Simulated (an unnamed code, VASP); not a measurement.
## Re: VASP beside the unnamed code

```
Re
1.0
     2.77485    0.00000    0.00000
    -1.38742    2.40309    0.00000
     0.00000    0.00000    4.48411
Re
2
Direct
  0.33333 0.66667 0.25000
  0.66667 0.33333 0.75000
```

Alike in both runs: functional PBE; k mesh 18 × 18 × 10; occupations gaussian, width 0.1 eV; no spin polarisation.

The unnamed code relaxed the structure, and its values are those at the end. VASP's run is a single point on that final structure, the one shown.

|  | VASP | unnamed code |
| --- | --- | --- |
| version | VASP 6.6.1 | unnamed code |
| potentials or method | VASP PAW PBE potentials, release 64 (Re) | scalar-relativistic, plane waves, PAW |
| plane-wave cutoff (eV) | 520 | 420 |
| valence electrons in the cell | 14 | 30 |

The unnamed code gave:

* gap on the k mesh at the Fermi level (eV): none
* pressure (GPa): 0.0

Which values does VASP return?

gap on the k mesh at the Fermi level (eV): none; pressure (GPa): -0.5.

A gap of «none» marks a metal or a gap that the smearing closes. The functional is the same, so the differences come from potentials, cutoffs and numerics. VASP's potentials hold 14 valence electrons a cell and the unnamed code's 30, so a difference there can come from the potentials and not from the codes.

Spin-orbit coupling is off throughout.

Run times:

|  | VASP | unnamed code |
| --- | --- | --- |
| wall time | not given | 8.5 s |
| run on | 1 core | 2 threads |
| processor | Intel Xeon 6975P-C (Granite Rapids) | AMD EPYC 9R45 (Zen 5) |
| launch command | `mpirun -np 1 vasp_std > vasp.out` | `dft run input.yaml --threads 2 --pin off --max-ram 5120MiB --backend cpu --events-out ev --progress --plain --runs-dir out` |

Each time is that of a single run on a shared host, so it is rough. The unnamed code's time covers its whole relaxation, of 6 steps. The unnamed code was a development build. These times show the scale of the cost.
